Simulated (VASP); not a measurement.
# Fe in VASP: further runs

The runs below take Fe through single point, with PBE.

Program: VASP 6.6.1. These are calculated values, not measurements. Logs are shortened: lines on timing, memory, paths and dates and some standing lists are left out, and cuts for length are marked.

### Step 1. The cell of the first run

The cell holds a slab with vacuum, 3 atoms: a = 2.831 Å, b = 2.831 Å, c = 18.831 Å, α = 90.00°, β = 90.00°, γ = 90.00°.

### Step 2. Single point, PBE, collinear spin, ferromagnetic start

File INCAR:

```
SYSTEM = Fe
ALGO = Normal ; DIPOL = 0.5 0.5 0.500
EDIFF = 1E-7 ; ENCUT = 520
GGA = PE ; IDIPOL = 3
ISIF = 2 ; ISMEAR = -1
ISPIN = 2 ; LASPH = .True.
LCHARG = .False. ; LDIPOL = .True.
LMAXMIX = 4 ; LORBIT = 11
LREAL = .False. ; LWAVE = .False.
MAGMOM = 2.5 2.5 2.5 ; NBANDS = 23
NELM = 150 ; PREC = Accurate
SIGMA = 0.1
```

File KPOINTS:

```
k-points
0
Gamma
  14 14 1
  0 0 0
```

File POSCAR:

```
Fe
1.0
    2.8313533356      0.0000000000      0.0000000000
    0.0000000000      2.8313533356      0.0000000000
    0.0000000000      0.0000000000     18.8314000000
Fe
3
Direct
    0.0000000000      0.0000000000      0.4248236102
    0.5000000000      0.5000000000      0.5000000000
    0.0000000000      0.0000000000      0.5751763898
```

Potentials or basis: VASP PAW PBE potentials, release 64 (Fe).

Run with:

```console
cat potpaw_PBE.64/Fe/POTCAR > POTCAR
mpirun -np 1 vasp_std > vasp.out
```

OUTCAR:

```text
SYSTEM = Fe
   EDIFF = 1E-7
   ENCUT = 520
   GGA = PE
   ISIF = 2
   ISMEAR = -1
   ISPIN = 2
   LASPH = .True.
   LORBIT = 11
   LREAL = .False.
   NELM = 150
   PREC = Accurate

 ion  position               nearest neighbor table
   1  0.000  0.000  0.425-   2 2.45   2 2.45   2 2.45   2 2.45   3 2.83
   2  0.500  0.500  0.500-   1 2.45   3 2.45   1 2.45   3 2.45   1 2.45   3 2.45   1 2.45   3 2.45

   3  0.000  0.000  0.575-   2 2.45   2 2.45   2 2.45   2 2.45   1 2.83

  LATTYP: Found a simple tetragonal cell.
 ALAT       =     2.8313533356
 C/A-ratio  =     6.6510243576

  Lattice vectors:

 A1 = (   2.8313533356,   0.0000000000,   0.0000000000)
 A2 = (   0.0000000000,   2.8313533356,   0.0000000000)
 A3 = (   0.0000000000,   0.0000000000,  18.8314000000)

Analysis of symmetry for initial positions (statically):
=====================================================================
 Subroutine PRICEL returns:
 Original cell was already a primitive cell.

 Routine SETGRP: Setting up the symmetry group for a
 simple tetragonal supercell.

 Subroutine GETGRP returns: Found 16 space group operations
 (whereof 16 operations were pure point group operations)
 out of a pool of 16 trial point group operations.

The static configuration has the point symmetry D_4h.

Analysis of symmetry for dynamics (positions and initial velocities):
=====================================================================
 Subroutine PRICEL returns:
 Original cell was already a primitive cell.

 Routine SETGRP: Setting up the symmetry group for a
 simple tetragonal supercell.

 Subroutine GETGRP returns: Found 16 space group operations
 (whereof 16 operations were pure point group operations)
 out of a pool of 16 trial point group operations.

The dynamic configuration has the point symmetry D_4h.

Analysis of structural, dynamic, and magnetic symmetry:
=====================================================================
 Subroutine PRICEL returns:
 Original cell was already a primitive cell.

 Routine SETGRP: Setting up the symmetry group for a
 simple tetragonal supercell.

 Subroutine GETGRP returns: Found 16 space group operations
 (whereof 16 operations were pure point group operations)
 out of a pool of 16 trial point group operations.

The overall configuration has the point symmetry D_4h.

 Subroutine INISYM returns: Found 16 space group operations
 (whereof 16 operations are pure point group operations),
 and found     1 'primitive' translations

----------------------------------------------------------------------------------------

                                     Primitive cell

  volume of cell :     150.9631

  direct lattice vectors                    reciprocal lattice vectors
     2.831353336  0.000000000  0.000000000     0.353187992  0.000000000  0.000000000
     0.000000000  2.831353336  0.000000000     0.000000000  0.353187992  0.000000000
     0.000000000  0.000000000 18.831400000     0.000000000  0.000000000  0.053102796

  length of vectors
     2.831353336  2.831353336 18.831400000     0.353187992  0.353187992  0.053102796

  position of ions in fractional coordinates (direct lattice)
     0.000000000  0.000000000  0.424823610
     0.500000000  0.500000000  0.500000000
     0.000000000  0.000000000  0.575176390

  ion indices of the primitive-cell ions
   primitive index   ion index
                 1           1
                 2           2
                 3           3

----------------------------------------------------------------------------------------

 KPOINTS: k-points

Automatic generation of k-mesh.
 Grid dimensions read from file:
 generate k-points for:   14   14    1

 Generating k-lattice:

  Cartesian coordinates                     Fractional coordinates (reciprocal lattice)
     0.025227714  0.000000000  0.000000000     0.071428571  0.000000000  0.000000000
     0.000000000  0.025227714  0.000000000     0.000000000  0.071428571  0.000000000
     0.000000000  0.000000000  0.053102796     0.000000000  0.000000000  1.000000000

  Length of vectors
     0.025227714  0.025227714  0.053102796

  Shift w.r.t. Gamma in fractional coordinates (k-lattice)
     0.000000000  0.000000000  0.000000000

 Subroutine IBZKPT returns following result:
 ===========================================

 Found     36 irreducible k-points:

 Following reciprocal coordinates:
            Coordinates               Weight
  0.000000  0.000000  0.000000      1.000000
  0.071429  0.000000  0.000000      4.000000
  0.142857  0.000000  0.000000      4.000000
  0.214286  0.000000  0.000000      4.000000
  0.285714  0.000000  0.000000      4.000000
  0.357143  0.000000  0.000000      4.000000
[... 16 lines left out ...]
  0.285714  0.214286  0.000000      8.000000
  0.357143  0.214286  0.000000      8.000000
 [... further k-points ...]
   k-points           NKPTS =     36   k-points in BZ     NKDIM =     36   number of bands    NBANDS=     23
   number of dos      NEDOS =    301   number of ions     NIONS =      3
   total plane-waves  NPLWV =  80640
   dimension x,y,z NGX =    24 NGY =   24 NGZ =  140
   dimension x,y,z NGXF=    48 NGYF=   48 NGZF=  280
   ions per type =               3
   NGX,Y,Z   is equivalent  to a cutoff of  14.09, 14.09, 12.36 a.u.
   NGXF,Y,Z  is equivalent  to a cutoff of  28.18, 28.18, 24.72 a.u.
 SYSTEM =  Fe
   PREC   = accura    normal or accurate (medium, high low for compatibility)
   ISTART =      0    job   : 0-new  1-cont  2-samecut
   ICHARG =      2    charge: 1-file 2-atom 10-const
   ISPIN  =      2    spin polarized calculation?
   LNONCOLLINEAR =      F non collinear calculations
   LSORBIT =      F    spin-orbit coupling
   LASPH  =      T    aspherical Exc in radial PAW
   ENCUT  =  520.0 eV  38.22 Ry    6.18 a.u.   5.26  5.26 35.01*2*pi/ulx,y,z
   NELM   =    150;   NELMIN=  2; NELMDL= -5     # of ELM steps
   EDIFF  = 0.1E-06   stopping-criterion for ELM
   LREAL  =      F    real-space projection
   EDIFFG = 0.1E-05   stopping-criterion for IOM
   NSW    =      0    number of steps for IOM
   IBRION =     -1    ionic relax: 0-MD 1-quasi-New 2-CG
   NFREE  =      0    steps in history (QN), initial steepest desc. (CG)
   ISIF   =      2    stress and relaxation
   ISYM   =      2    0-nonsym 1-usesym 2-fastsym
   POTIM  = 0.5000    time-step for ionic-motion
   TEBEG  =    0.0;   TEEND  =   0.0 temperature during run
   PSTRESS=    0.0 pullay stress
   NELECT =      24.0000    total number of electrons
   NUPDOWN=      -1.0000    fix difference up-down
   EMIN   =  10.00;   EMAX   =-10.00  energy-range for DOS
   EFERMI =   0.00;   METHOD = LEGACY
   ISMEAR =    -1;   SIGMA  =   0.10  broadening in eV -4-tet -1-fermi 0-gaus
   EFERMI_NEDOS =   21; number of points for ismear=-14 and -15
   IALGO  =     38    algorithm
   IMIX   =      4    mixing-type and parameters
     AMIX     =   0.40;   BMIX     =  1.00
     AMIX_MAG =   1.60;   BMIX_MAG =  1.00
  volume/ion in A,a.u.               =      50.32       339.58
  Fermi-wavevector in a.u.,A,eV,Ry     =   0.886860  1.675922 10.701260  0.786520
  Thomas-Fermi vector in A             =   2.008082
   LORBIT       =     11    0 simple, 1 ext, 2 COOP (PROOUT), +10 PAW based schemes
   GGA     = PE    functional components
   LHFCALC =     F    Hartree Fock is set to
   AEXX    =    0.0000 exact exchange contribution
   IVDW    =     0    specifies the selected vdW correction
   LEPSILON=     F    determine dielectric tensor
   LRPA    =     F    only Hartree local field effects (RPA)
 spin polarized calculation
  energy-cutoff  :      520.00
  volume of cell :      150.96
 maximum number of plane-waves:      4104
 NGX is ok and might be reduce to    24
   NGX = 11   NGY = 11   NGZ = 71

 dipolmoment           0.000000      0.000000      0.000000 electrons x Angstroem

 number of electron      24.0000008 magnetization       8.3843273

 dipolmoment           0.000000      0.000000     -0.000000 electrons x Angstroem

 Free energy of the ion-electron system (eV)
  ---------------------------------------------------
  ext. energy  EPLUGINS =         0.00000000
  ---------------------------------------------------
  free energy    TOTEN  =       -22.30391732 eV

  energy without entropy =      -22.18178158  energy(sigma->0) =      -22.24284945

 E-fermi :  -1.4281     XC(G=0):  -4.1397

 val. band max:       -1.4407484522   @ k =   0.1429   0.1429   0.0000
 cond. band min:      -1.4247171376   @ k =   0.3571   0.2143   0.0000
 fundamental gap:      0.0160313145
 Fermi energy:        -1.4280564868

 spin component 1

 k-point     1 :       0.0000    0.0000    0.0000
  band No.  band energies     occupation
      1      -8.8255      1.00000
      2      -6.2592      1.00000
      3      -5.9810      1.00000
      4      -5.9690      1.00000
      5      -4.7866      1.00000
      6      -4.0202      1.00000
[... 15 lines left out ...]
     22       3.5183      0.00000
     23       5.6134      0.00000

 k-point     2 :       0.0714    0.0000    0.0000
  band No.  band energies     occupation
      1      -8.7252      1.00000
      2      -6.1924      1.00000
      3      -5.9568      1.00000
      4      -5.9121      1.00000
      5      -4.7805      1.00000
      6      -4.0333      1.00000
[... 15 lines left out ...]
     22       3.6128      0.00000
     23       5.7205      0.00000
[... 544 lines left out ...]
     22       5.5551      0.00000
     23       5.8721      0.00000

 k-point    24 :       0.3571    0.2143    0.0000
  band No.  band energies     occupation
      1      -6.2407      1.00000
      2      -5.3676      1.00000
      3      -5.2297      1.00000
      4      -5.0932      1.00000
      5      -4.8815      1.00000
      6      -4.7964      1.00000
[... 15 lines left out ...]
     22       5.4166      0.00000
     23       6.6543      0.00000

 [... further k-points ...]

 spin component 2

 k-point     1 :       0.0000    0.0000    0.0000
  band No.  band energies     occupation
      1      -8.5363      1.00000
      2      -5.5165      1.00000
      3      -4.1586      1.00000
      4      -3.9021      1.00000
      5      -2.2742      0.99979
      6      -1.6649      0.91441
[... 15 lines left out ...]
     22       3.7066      0.00000
     23       5.8159      0.00000

 k-point     2 :       0.0714    0.0000    0.0000
  band No.  band energies     occupation
      1      -8.4347      1.00000
      2      -5.4348      1.00000
      3      -4.1007      1.00000
      4      -3.8743      1.00000
      5      -2.3170      0.99986
      6      -1.6879      0.93073
[... 15 lines left out ...]
     22       3.8019      0.00000
     23       5.9343      0.00000
[... 544 lines left out ...]
     22       5.9503      0.00000
     23       6.0802      0.00000

 k-point    24 :       0.3571    0.2143    0.0000
  band No.  band energies     occupation
      1      -5.5937      1.00000
      2      -3.6685      1.00000
      3      -3.5858      1.00000
      4      -3.0768      1.00000
      5      -2.7956      1.00000
      6      -2.6666      1.00000
[... 15 lines left out ...]
     22       5.9041      0.00000
     23       6.8589      0.00000

 [... further k-points ...]

------------------------ aborting loop because EDIFF is reached ----------------------------------------

 vacuum level on the upper side and lower side of the slab       (xc-potential included)        -0.001        -0.001

  FORCE on cell =-STRESS in cart. coord.  units (eV):
  Direction    XX          YY          ZZ          XY          YZ          ZX
  --------------------------------------------------------------------------------------
  -------------------------------------------------------------------------------------
  Total       -2.2549294     -2.2549294     -0.1710550      0.0000000      0.0000000     -0.0000000
  in kB      -23.9316580    -23.9316580     -1.8154134      0.0000000      0.0000000     -0.0000000
  external PRESSURE =     -16.5595764 kB  Pullay stress =       0.0000000 kB

 VOLUME and BASIS-vectors are now :
 -----------------------------------------------------------------------------
  energy-cutoff  :      520.00
  volume of cell :      150.96
      direct lattice vectors                 reciprocal lattice vectors
     2.831353336  0.000000000  0.000000000     0.353187992  0.000000000  0.000000000
     0.000000000  2.831353336  0.000000000     0.000000000  0.353187992  0.000000000
     0.000000000  0.000000000 18.831400000     0.000000000  0.000000000  0.053102796

 POSITION                                       TOTAL-FORCE (eV/Angst)
 -----------------------------------------------------------------------------------
      0.00000      0.00000      8.00002        -0.000000     -0.000000      0.059193
      1.41568      1.41568      9.41570        -0.000000      0.000000      0.000000
      0.00000      0.00000     10.83138         0.000000     -0.000000     -0.059193
 -----------------------------------------------------------------------------------
    total drift:                                0.000000      0.000000     -0.000000

  FREE ENERGIE OF THE ION-ELECTRON SYSTEM (eV)
  ---------------------------------------------------
  free  energy   TOTEN  =       -22.3039173182 eV

  energy  without entropy=      -22.1817815827  energy(sigma->0) =      -22.24284945

 vacuum level on the upper side and lower side of the slab         2.402         2.402

 total charge

# of ion       s       p       d       tot
------------------------------------------
    1        0.451   0.329   6.150   6.931
    2        0.480   0.507   6.286   7.273
    3        0.451   0.329   6.150   6.931
--------------------------------------------------
tot          1.383   1.166  18.587  21.135

 magnetization (x)

# of ion       s       p       d       tot
------------------------------------------
    1        0.011  -0.003   2.918   2.926
    2       -0.023  -0.047   2.369   2.299
    3        0.011  -0.003   2.918   2.926
--------------------------------------------------
tot         -0.002  -0.053   8.204   8.150
```

Wall time 4.1 min (1 thread of Intel Xeon 6975P-C (Granite Rapids), shared host); peak memory 0.41 GiB.

What came out:

- Free energy: -22.3039 eV
- Largest force: 0.059 eV/Å
- Net moment: 8.38 μB per cell
- Site moments: Fe +2.93, +2.30 (each value once) μB
- Valence electrons inside the program's atomic spheres: Fe 6.93, 7.27 (each value once)

Forces on the atoms (eV/Å):
```
Fe   0.000  0.000  0.059
Fe   0.000  0.000  0.000
Fe   0.000  0.000 -0.059
```

Levels at points of the mesh, in eV from the Fermi level:
Spin up:
| k point | band 13 | band 14 | band 15 | band 16 | band 17 | band 18 | band 19 | band 20 |
| --- | --- | --- | --- | --- | --- | --- | --- | --- |
| (0.00, 0.00, 0.00) | -1.84 | -1.72 | -0.89 | -0.89 | -0.59 | 0.17 | 2.74 | 3.62 |
| (0.50, 0.00, 0.00) | -1.46 | -0.63 | -0.36 | -0.08 | 0.25 | 0.41 | 2.65 | 3.33 |
| (0.50, 0.50, 0.00) | -1.30 | -1.03 | -0.93 | 1.99 | 1.99 | 6.17 | 6.17 | 6.85 |
Spin down:
```csv
k point,band 5,band 6,band 7,band 8,band 9,band 10,band 11,band 12
"(0.00, 0.00, 0.00)",-0.85,-0.24,-0.24,0.14,0.22,0.26,0.41,0.41
"(0.50, 0.00, 0.00)",-0.89,-0.86,-0.60,-0.27,0.36,0.70,0.88,0.97
"(0.50, 0.50, 0.00)",-1.46,-1.37,-1.37,0.97,0.97,1.29,1.33,1.76
```

[end of part 1 of 2]
